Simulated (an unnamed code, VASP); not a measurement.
# Two plane-wave programs on GeSb4Te7

```xyz
12
Lattice="4.3187 0.0000 0.0000 -2.1594 3.7401 0.0000 0.0000 0.0000 24.6268" Properties=species:S:1:pos:R:3 pbc="T T T"
Ge    0.0000    0.0000   12.3134
Sb    2.1594    1.2467   22.6344
Sb    0.0000    2.4934    8.6008
Sb    0.0000    2.4934    1.9923
Sb    2.1594    1.2467   16.0260
Te    0.0000    2.4934   20.9233
Te    2.1594    1.2467    3.7034
Te    0.0000    0.0000   17.7255
Te    2.1594    1.2467   10.6209
Te    0.0000    2.4934   14.0059
Te    0.0000    0.0000    0.0000
Te    0.0000    0.0000    6.9013
```

Alike in both runs: functional PBE; k mesh 6 × 6 × 1; occupations gaussian, width 0.05 eV; no spin polarisation.

The unnamed code relaxed the structure, and its values are those at the end. VASP's run is a single point on that final structure, the one shown.

|  | VASP | unnamed code |
| --- | --- | --- |
| version | VASP 6.6.1 | unnamed code |
| potentials or method | VASP PAW PBE potentials, release 64 (Ge_d, Sb, Te) | scalar-relativistic, plane waves, PAW |
| plane-wave cutoff (eV) | 520 | 420 |
| valence electrons in the cell | 76 | 186 |

VASP gave:

| Property | Result |
| --- | --- |
| gap on the k mesh at the Fermi level (eV) | 0.57 |
| least direct gap on the mesh (eV) | 0.57 |
| pressure (GPa) | 0.0 |
| rms of the force components (eV/Å) | 0.013 |

What did the unnamed code give for the same quantities?

gap on the k mesh at the Fermi level (eV): 0.59; least direct gap on the mesh (eV): 0.59; pressure (GPa): 0.0; rms of the force components (eV/Å): 0.003.

The functional is the same, so the differences come from potentials, cutoffs and numerics. VASP's potentials hold 76 valence electrons a cell and the unnamed code's 186, so a difference there can come from the potentials and not from the codes.

Neither program's run includes spin-orbit coupling.

Cost of the runs:

- unnamed code: 20 s of wall time on 4 threads of an Intel Xeon Platinum 8488C (Sapphire Rapids), started by `dft run input.yaml --threads 4 --pin off --max-ram 10240MiB --backend cpu --events-out ev --progress --plain --runs-dir out`.

Each run was timed once on a host shared with other jobs, which can slow it. The unnamed code's time covers its whole relaxation, of 4 steps. The unnamed code was a development build.
